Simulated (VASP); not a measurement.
The system is Zr2N.

```xyz
6
Lattice="5.4130 0.0000 0.0000 0.0000 5.4130 0.0000 0.0000 0.0000 3.3078" Properties=species:S:1:pos:R:3 pbc="T T T"
Zr    1.6029    1.6029    0.0000
Zr    3.8101    3.8101    0.0000
Zr    4.3094    1.1036    1.6539
Zr    1.1036    4.3094    1.6539
N     0.0000    0.0000    0.0000
N     2.7065    2.7065    1.6539
```

| Item | Value |
| --- | --- |
| Program | VASP 6.6.1 |
| Task | relaxation of cell and atoms |
| Functional | PBEsol |
| Potentials or basis | VASP PAW PBE potentials, release 64 (Zr_sv, N) |
| Cutoff | 600 eV |
| k mesh | 1 × 1 × 2 |
| Occupations | gaussian, width 0.1 eV |
| Spin | no spin polarisation |

At the start: pressure -1.7 GPa; volume 16.15 Å³/atom.

Where does the relaxation end?

Over 14 steps the energy falls by 121.2 meV/atom and the volume is 16.52 Å³/atom (+2.3 %); space group P4_2/mnm (No. 136, to 0.1 Å) before and after.

The path:
```csv
step,energy change (eV),largest force (eV/Å),pressure (GPa),volume (Å³)
1,0.0000,1.0966,-1.74,96.92
2,-0.3175,0.6667,4.55,94.36
3,-0.3234,0.8507,5.87,93.94
4,-0.6416,0.9237,-1.16,98.84
5,-0.6564,0.7262,-2.03,99.68
6,-0.6462,0.3339,-3.51,101.36
7,-0.6591,0.6152,-2.47,100.13
8,-0.6188,1.3100,1.99,99.85
9,-0.7021,0.1379,-0.75,100.02
10,-0.7262,0.0162,-0.08,99.20
11,-0.7271,0.0129,0.10,99.01
12,-0.7271,0.0102,0.10,99.03
13,-0.7271,0.0064,-0.12,99.15
14,-0.7271,0.0073,-0.06,99.11
```

Final structure:
```
Zr N
1.0
     5.59712    0.00000    0.00000
     0.00000    5.59712    0.00000
     0.00000    0.00000    3.16360
Zr N
4 2
Direct
  0.31592 0.31592 0.00000
  0.68408 0.68408 0.00000
  0.81592 0.18408 0.50000
  0.18408 0.81592 0.50000
  0.00000 0.00000 0.00000
  0.50000 0.50000 0.50000
```

Caveat: the k points lie up to 1.12 Å⁻¹ apart in the final cell, too coarse for converged energies and pressures of a metal; the PAW data sets were made with another functional, which shifts forces and pressure a little.

The PBEsol cell relaxation behind this (6 atoms in its input) needed 1.7 min of wall time on one MPI rank of AMD EPYC 9R45 (Zen 5). Launch command: `mpirun -np 1 vasp_std > vasp.out`. The host was shared with other jobs.
